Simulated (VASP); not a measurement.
# HfOs3 (Pm-3m) in VASP: relaxation of volume and atoms at fixed shape with LDA

Aim: the relaxation of volume and atoms at fixed shape of HfOs3 with LDA.

Everything below comes from runs of VASP 6.6.1. Logs are shortened: lines on timing, memory, paths and dates and some standing lists are left out, and cuts for length are marked.

**1. The cell of the first run**

The structure is cubic, space group Pm-3m (No. 221). The conventional cell has a = 3.974 Å, b = 3.974 Å, c = 3.974 Å, α = 90.00°, β = 90.00°, γ = 90.00°. Hf (site symmetry m-3m) has 12 Os at 2.81 Å within 3.7 Å. Os (site symmetry 4/mmm) has 4 Hf at 2.81 Å and 8 Os at 2.81 Å within 3.7 Å.

**2. Relaxation of volume and atoms at fixed shape, LDA**

The input, INCAR:

```
SYSTEM = HfOs3
  PREC = Accurate
  ENCUT = 600
  EDIFF = 1E-7
  ISMEAR = -1
  SIGMA = 0.1
  LREAL = .False.
  LASPH = .True.
  NELM = 120
  ALGO = Normal
  ISIF = 8
  LWAVE = .False.
  LCHARG = .False.
  IBRION = 2
  NSW = 80
  EDIFFG = -0.02
  GGA_COMPAT = .False.
  NELMIN = 4
```

The input, KPOINTS:

```
regular mesh
0
Gamma
  6 6 6
  0 0 0
```

The input, POSCAR:

```
HfOs3
1.0
    3.9735610000      0.0000000000      0.0000000000
    0.0000000000      3.9735610000      0.0000000000
    0.0000000000      0.0000000000      3.9735610000
Hf Os
1 3
Direct
    0.0000000000      0.0000000000      0.0000000000
    0.5000000000      0.5000000000      0.0000000000
    0.5000000000      0.0000000000      0.5000000000
    0.0000000000      0.5000000000      0.5000000000
```

Potentials or basis: VASP PAW LDA potentials, release 64 (Hf_pv, Os).

Run with:

```sh
$ cat potpaw_LDA.64/Hf_pv/POTCAR potpaw_LDA.64/Os/POTCAR > POTCAR
$ mpirun -np 1 vasp_std > vasp.out
```

OUTCAR:

```text
SYSTEM = HfOs3
   PREC = Accurate
   ENCUT = 600
   EDIFF = 1E-7
   ISMEAR = -1
   LREAL = .False.
   LASPH = .True.
   NELM = 120
   ISIF = 8
   IBRION = 2
   NSW = 80
   EDIFFG = -0.02
   NELMIN = 4

 ion  position               nearest neighbor table
   1  0.000  0.000  0.000-   2 2.81   3 2.81   4 2.81   3 2.81   4 2.81   2 2.81   4 2.81   4 2.81
                             2 2.81   3 2.81   3 2.81   2 2.81
   2  0.500  0.500  0.000-   1 2.81   3 2.81   4 2.81   3 2.81   4 2.81   1 2.81   3 2.81   3 2.81
                             1 2.81   4 2.81   4 2.81   1 2.81
   3  0.500  0.000  0.500-   1 2.81   2 2.81   4 2.81   1 2.81   2 2.81   2 2.81   4 2.81   2 2.81
                             1 2.81   4 2.81   1 2.81   4 2.81
   4  0.000  0.500  0.500-   1 2.81   2 2.81   3 2.81   1 2.81   2 2.81   1 2.81   3 2.81   1 2.81
                             2 2.81   3 2.81   2 2.81   3 2.81

  LATTYP: Found a simple cubic cell.
 ALAT       =     3.9735610000

  Lattice vectors:

 A1 = (   3.9735610000,   0.0000000000,   0.0000000000)
 A2 = (   0.0000000000,   3.9735610000,   0.0000000000)
 A3 = (   0.0000000000,   0.0000000000,   3.9735610000)

Analysis of symmetry for initial positions (statically):
=====================================================================
 Subroutine PRICEL returns:
 Original cell was already a primitive cell.

 Routine SETGRP: Setting up the symmetry group for a
 simple cubic supercell.

 Subroutine GETGRP returns: Found 48 space group operations
 (whereof 48 operations were pure point group operations)
 out of a pool of 48 trial point group operations.

The static configuration has the point symmetry O_h .

Analysis of symmetry for dynamics (positions and initial velocities):
=====================================================================
 Subroutine PRICEL returns:
 Original cell was already a primitive cell.

 Routine SETGRP: Setting up the symmetry group for a
 simple cubic supercell.

 Subroutine GETGRP returns: Found 48 space group operations
 (whereof 48 operations were pure point group operations)
 out of a pool of 48 trial point group operations.

The dynamic configuration has the point symmetry O_h .

 Subroutine INISYM returns: Found 48 space group operations
 (whereof 48 operations are pure point group operations),
 and found     1 'primitive' translations

----------------------------------------------------------------------------------------

                                     Primitive cell

  volume of cell :      62.7393

  direct lattice vectors                    reciprocal lattice vectors
     3.973561000  0.000000000  0.000000000     0.251663432  0.000000000  0.000000000
[... 79 lines left out ...]
   ISPIN  =      1    spin polarized calculation?
   LNONCOLLINEAR =      F non collinear calculations
   LSORBIT =      F    spin-orbit coupling
   LASPH  =      T    aspherical Exc in radial PAW
   ENCUT  =  600.0 eV  44.10 Ry    6.64 a.u.   7.94  7.94  7.94*2*pi/ulx,y,z
   NELM   =    120;   NELMIN=  4; NELMDL= -5     # of ELM steps
   EDIFF  = 0.1E-06   stopping-criterion for ELM
   LREAL  =      F    real-space projection
   EDIFFG = -.2E-01   stopping-criterion for IOM
   NSW    =     80    number of steps for IOM
   IBRION =      2    ionic relax: 0-MD 1-quasi-New 2-CG
   NFREE  =      1    steps in history (QN), initial steepest desc. (CG)
   ISIF   =      8    stress and relaxation
   ISYM   =      2    0-nonsym 1-usesym 2-fastsym
   POTIM  = 0.5000    time-step for ionic-motion
   TEBEG  =    0.0;   TEEND  =   0.0 temperature during run
   PSTRESS=    0.0 pullay stress
   NELECT =      34.0000    total number of electrons
   NUPDOWN=      -1.0000    fix difference up-down
   EMIN   =  10.00;   EMAX   =-10.00  energy-range for DOS
   EFERMI =   0.00;   METHOD = LEGACY
   ISMEAR =    -1;   SIGMA  =   0.10  broadening in eV -4-tet -1-fermi 0-gaus
   EFERMI_NEDOS =   21; number of points for ismear=-14 and -15
   IALGO  =     38    algorithm
   IMIX   =      4    mixing-type and parameters
     AMIX     =   0.40;   BMIX     =  1.00
     AMIX_MAG =   1.60;   BMIX_MAG =  1.00
  volume/ion in A,a.u.               =      15.68       105.85
  Fermi-wavevector in a.u.,A,eV,Ry     =   1.334713  2.522242 24.238222  1.781459
  Thomas-Fermi vector in A             =   2.463473
   LORBIT       =      0    0 simple, 1 ext, 2 COOP (PROOUT), +10 PAW based schemes
   GGA     = CA    functional components
   LHFCALC =     F    Hartree Fock is set to
   AEXX    =    0.0000 exact exchange contribution
   IVDW    =     0    specifies the selected vdW correction
   LEPSILON=     F    determine dielectric tensor
   LRPA    =     F    only Hartree local field effects (RPA)
 conjugate gradient relaxation of ions
 non-spin polarized calculation
  energy-cutoff  :      600.00
  volume of cell :       62.74
 maximum number of plane-waves:      2176
 NGX is ok and might be reduce to    32

--------------------------------------- Ionic step        1  -------------------------------------------

 number of electron      34.0000003 magnetization

 Free energy of the ion-electron system (eV)
  ---------------------------------------------------
  ext. energy  EPLUGINS =         0.00000000
  ---------------------------------------------------
  free energy    TOTEN  =       -49.05372146 eV

  energy without entropy =      -48.90607421  energy(sigma->0) =      -48.97989783

------------------------ aborting loop because EDIFF is reached ----------------------------------------

  FORCE on cell =-STRESS in cart. coord.  units (eV):
  Direction    XX          YY          ZZ          XY          YZ          ZX
  --------------------------------------------------------------------------------------
  -------------------------------------------------------------------------------------
  Total       -5.3626902     -5.3626902     -5.3626902      0.0000000      0.0000000      0.0000000
  in kB     -136.9473513   -136.9473513   -136.9473513      0.0000000      0.0000000      0.0000000
  external PRESSURE =    -136.9473513 kB  Pullay stress =       0.0000000 kB
[... 101 lines left out ...]
--------------------------------------- Ionic step        4  -------------------------------------------

 number of electron      34.0000000 magnetization

 Free energy of the ion-electron system (eV)
  ---------------------------------------------------
  ext. energy  EPLUGINS =         0.00000000
  ---------------------------------------------------
  free energy    TOTEN  =       -49.18005248 eV

  energy without entropy =      -49.04055702  energy(sigma->0) =      -49.11030475

 E-fermi :   7.8261     XC(G=0): -13.6851

 val. band max:        7.7986540533   @ k =   0.3333   0.3333   0.3333
 cond. band min:       7.8359780241   @ k =   0.5000   0.3333   0.0000
 fundamental gap:      0.0373239707
 Fermi energy:         7.8260822588

 k-point     1 :       0.0000    0.0000    0.0000
  band No.  band energies     occupation
      1     -21.5610      2.00000
      2     -21.5610      2.00000
      3     -21.5610      2.00000
      4      -1.6214      2.00000
      5       1.4679      2.00000
      6       1.6147      2.00000
[... 500 lines left out ...]
  FREE ENERGIE OF THE ION-ELECTRON SYSTEM (eV)
  ---------------------------------------------------
  free  energy   TOTEN  =       -49.1800524841 eV

  energy  without entropy=      -49.0405570239  energy(sigma->0) =      -49.11030475

 reached required accuracy - stopping structural energy minimisation
```

Run time: 93 s. Hardware: 1 thread of Intel Xeon 8481C, shared host; peak memory 0.19 GiB.

What came out:

```yaml
Free_energy: -49.1801 eV
Relaxed_volume: 14.99 Å³/atom
Relaxed_cell: a = 3.914 Å, b = 3.914 Å, c = 3.914 Å, α = 90.00°, β = 90.00°, γ = 90.00°
Space_group_after_relaxing_to_0.1_Å: Pm-3m (No. 221)
Energy_gained_by_relaxing: 31.6 meV/atom
Ionic_steps: 4
Pressure_after_relaxing: -0.2 GPa
Band_gap_on_the_k_mesh: zero (bands 17 and 18 overlap by 4.24 eV)
```

Step by step:
| step | energy change (eV) | largest force (eV/Å) | pressure (GPa) | volume (Å³) |
| --- | --- | --- | --- | --- |
| 1 | 0.0000 | 0.0000 | -13.69 | 62.74 |
| 2 | 1.5474 | 0.0000 | 72.10 | 51.34 |
| 3 | -0.1258 | 0.0000 | -0.99 | 60.09 |
| 4 | -0.1263 | 0.0000 | -0.19 | 59.94 |

Final structure:
```cif
data_structure
_symmetry_space_group_name_H-M 'P 1'
_symmetry_Int_Tables_number 1
_cell_length_a 3.9136
_cell_length_b 3.9136
_cell_length_c 3.9136
_cell_angle_alpha 90.000
_cell_angle_beta 90.000
_cell_angle_gamma 90.000
_cell_volume 59.94
loop_
_atom_site_label
_atom_site_type_symbol
_atom_site_fract_x
_atom_site_fract_y
_atom_site_fract_z
_atom_site_occupancy
Hf1 Hf 0.00000 0.00000 0.00000 1
Os1 Os 0.50000 0.50000 0.00000 1
Os2 Os 0.50000 0.00000 0.50000 1
Os3 Os 0.00000 0.50000 0.50000 1
```

Caveat: spin-orbit coupling is left out, which moves the levels of the heavy elements.

The gap in the log of VASP goes by the Fermi energy; the results here count the filled bands.